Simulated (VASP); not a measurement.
MgS: single point with r2SCAN

The system is MgS.

```
Mg S
1.0
     0.00000    2.82589    2.82589
     2.82589    0.00000    2.82589
     2.82589    2.82589    0.00000
Mg S
1 1
Direct
  0.00000 0.00000 0.00000
  0.75000 0.75000 0.75000
```

```json
{"Program": "VASP 6.6.1", "Task": "single point", "Functional": "r2SCAN", "Potentials or basis": "VASP PAW PBE potentials, release 64 (Mg, S)", "Cutoff": "660 eV", "k mesh": "8 × 8 × 8", "Occupations": "gaussian, width 0.02 eV", "Spin": "no spin polarisation", "Dipole correction": "no", "Further INCAR settings": "ALGO = Normal; EDIFF = 1e-06; NBANDS = 11"}
```

```json
{
 "Pressure": "0.1 GPa",
 "Band gap on the k mesh": "4.16 eV"
}
```

Levels at points of the mesh, in eV from the valence-band top:
```
           k point  band 2  band 3  band 4  band 5  band 6  band 7
(0.00, 0.00, 0.00)    0.00    0.00    0.00    4.16    8.61    8.61
(0.50, 0.00, 0.00)   -3.17   -0.33   -0.33    5.81    8.22    8.22
(0.50, 0.50, 0.00)   -2.83   -1.06   -1.06    4.32    6.27   12.19
```

It took 71 s on 1 thread of Intel Xeon 8481C (shared host), peak memory 0.22 GiB.

Caveat: the PAW data sets were made with another functional, which shifts forces and pressure a little. A k mesh can miss the band edges.
